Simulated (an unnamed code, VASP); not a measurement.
CoSn3 in VASP and in the unnamed code

The input POSCAR:

```
CoSn3
1.0
    0.0000000000      3.4793051165      3.4793051165
    3.4793051165      0.0000000000      3.4793051165
    3.4793051165      3.4793051165      0.0000000000
Sn Co
3 1
Direct
    0.2500000000      0.2500000000      0.2500000000
    0.7500000000      0.7500000000      0.7500000000
    0.5000000000      0.5000000000      0.5000000000
    0.0000000000      0.0000000000      0.0000000000
```

INCAR.step1

```
PREC     = Accurate       # precision mode
ENCUT    = 520            # plane-wave cutoff, eV
ISMEAR   = 0              # smearing method
SIGMA    = 0.1            # smearing width, eV
LREAL    = False          # projectors in reciprocal space
LASPH    = True           # aspherical terms in the spheres
NELM     = 150            # most SCF steps
ISPIN    = 2              # spin polarisation
MAGMOM   = 0 0 0 2        # initial moments
LMAXMIX  = 4              # l up to which the mixer works
NBANDS   = 38             # bands
GGA      = PE             # functional
ALGO     = Normal         # electronic algorithm
EDIFF    = 1E-4           # SCF threshold, eV
LWAVE    = True           # write WAVECAR
LCHARG   = False          # write CHGCAR
KPAR     = 2
```

Contents of INCAR.step2:

```
PREC     = Accurate       # precision mode
ENCUT    = 520            # plane-wave cutoff, eV
EDIFF    = 1E-7           # SCF threshold, eV
ISMEAR   = 0              # smearing method
SIGMA    = 0.1            # smearing width, eV
LREAL    = False          # projectors in reciprocal space
LASPH    = True           # aspherical terms in the spheres
NELM     = 150            # most SCF steps
ALGO     = Normal         # electronic algorithm
ISIF     = 2              # what is computed and relaxed
LWAVE    = False          # write WAVECAR
LCHARG   = False          # write CHGCAR
ISPIN    = 2              # spin polarisation
MAGMOM   = 0 0 0 2        # initial moments
LORBIT   = 11             # projections on sites
LMAXMIX  = 4              # l up to which the mixer works
METAGGA  = R2SCAN         # meta-GGA
LMIXTAU  = True         
NBANDS   = 38             # bands
ISTART   = 1            
KPAR     = 2
```

KPOINTS

```
regular mesh
0
Gamma
  10 10 10
```

Input for the unnamed code:

```yaml
crystal:
  lattice:
    - [0.0, 3.4793051165, 3.4793051165]
    - [3.4793051165, 0.0, 3.4793051165]
    - [3.4793051165, 3.4793051165, 0.0]
  atoms:
    - { symbol: Sn, position: [0.25, 0.25, 0.25] }
    - { symbol: Sn, position: [0.75, 0.75, 0.75] }
    - { symbol: Sn, position: [0.5, 0.5, 0.5] }
    - { symbol: Co, position: [0.0, 0.0, 0.0], spin: 2.0 }
basis:
  ecutwfc: 500
kpoints:
  mp_grid: { grid: [10, 10, 10] }
hamiltonian:
  xc: r2scan
scf:
  occupations: { method: gaussian, width: 0.1 }
  lower_state_search: "off"
output:
  forces: true
  stress: true
  eigenvalues: true
  populations: true
magnetization:
  spin_polarized: true
```

Alike in both runs: task single point; functional r2SCAN; k mesh 10 × 10 × 10; occupations gaussian, width 0.1 eV; collinear spin.

|  | VASP | unnamed code |
| --- | --- | --- |
| version | VASP 6.6.1 | unnamed code |
| potentials or method | VASP PAW PBE potentials, release 64 (Sn_d, Co) | scalar-relativistic, plane waves, PAW |
| plane-wave cutoff (eV) | 520 | 500 |
| valence electrons in the cell | 51 | 59 |

VASP gave:

- gap on the k mesh at the Fermi level (eV): none
- pressure (GPa): 3.9
- net moment per atom (μB): 0.31
- size of the moment on the site where the two differ most (μB): 0.09

Question: Estimate the unnamed code's values.

Answer: gap on the k mesh at the Fermi level (eV): none; pressure (GPa): 3.2; net moment per atom (μB): 0.34; size of the moment on the site where the two differ most (μB): 0.05.

VASP's potentials were made for PBE, not for r2SCAN. Site moments also hang on the region over which each program counts them. A gap of «none» marks a metal or a gap that the smearing closes. The functional is the same, so the differences come from potentials, cutoffs and numerics. VASP's potentials hold 51 valence electrons a cell and the unnamed code's 59, so a difference there can come from the potentials and not from the codes. The unnamed code's warnings: stability check not made.

Run times:

- unnamed code: 82 s of wall time on 1 thread of an Intel Xeon Platinum 8259CL (Skylake/Cascade Lake), started by `dft run input.yaml --threads 1 --pin off --max-ram 2560MiB --backend cpu --events-out ev --progress --plain --runs-dir out`.

Each time is that of a single run on a shared host, so it is rough. A run may also have computed things that aren't shown. The unnamed code was a development build.
